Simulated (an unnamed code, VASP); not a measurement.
**One calculation of CuO, two programs**

```
Cu O
1.0
     3.28802    0.00000    0.00000
    -1.64401    2.84751    0.00000
     0.00000    0.00000    5.38502
Cu O
2 2
Direct
  0.66667 0.33333 0.00000
  0.33333 0.66667 0.50000
  0.66667 0.33333 0.62520
  0.33333 0.66667 0.12520
```

Alike in both runs: functional PBE; k mesh 9 × 9 × 5; occupations fermi-dirac, width 0.05 eV; no spin polarisation; Hubbard terms Cu d U = 3.0 eV.

```csv
,VASP,unnamed code
version,VASP 6.6.1,unnamed code
potentials or method,"VASP PAW PBE potentials, release 64 (Cu_sv_GW, O)",unnamed-code PAW
plane-wave cutoff (eV),820,420
valence electrons in the cell,50,50
task,single point,band structure
```

|  | VASP | unnamed code | unnamed code less VASP |
| --- | --- | --- | --- |
| gap on the k mesh at the Fermi level (eV) | none | none | - |
| pressure (GPa) | -9.6 | -7.7 | +1.92 |
| traceless stress, the component that is largest in VASP (GPa) | 1.14 | 1.18 | +0.038 |
| rms of the force components (eV/Å) | 0.030 | 0.041 | +0.0107 |

The programs project onto different local orbitals, so the same U acts differently, and such runs can settle in different states. Atom by atom the forces differ by 0.011 eV/Å (rms over components). A gap of «none» marks a metal or a gap that the smearing closes.

Run times:

|  | VASP | unnamed code |
| --- | --- | --- |
| wall time | not given | 10 s |
| run on | 1 core | 2 threads |
| processor | Intel Xeon Platinum 8488C (Sapphire Rapids) | Arm Neoverse V1 |
| launch command | `mpirun -np 1 vasp_std > vasp.out` | `dft run input.yaml --threads 2 --pin off --max-ram 5632MiB --backend cpu --events-out ev --progress --plain --runs-dir out` |

Each run was timed once on a shared host, so it is rough. A time includes anything else that the run computed. The unnamed code was a development build.
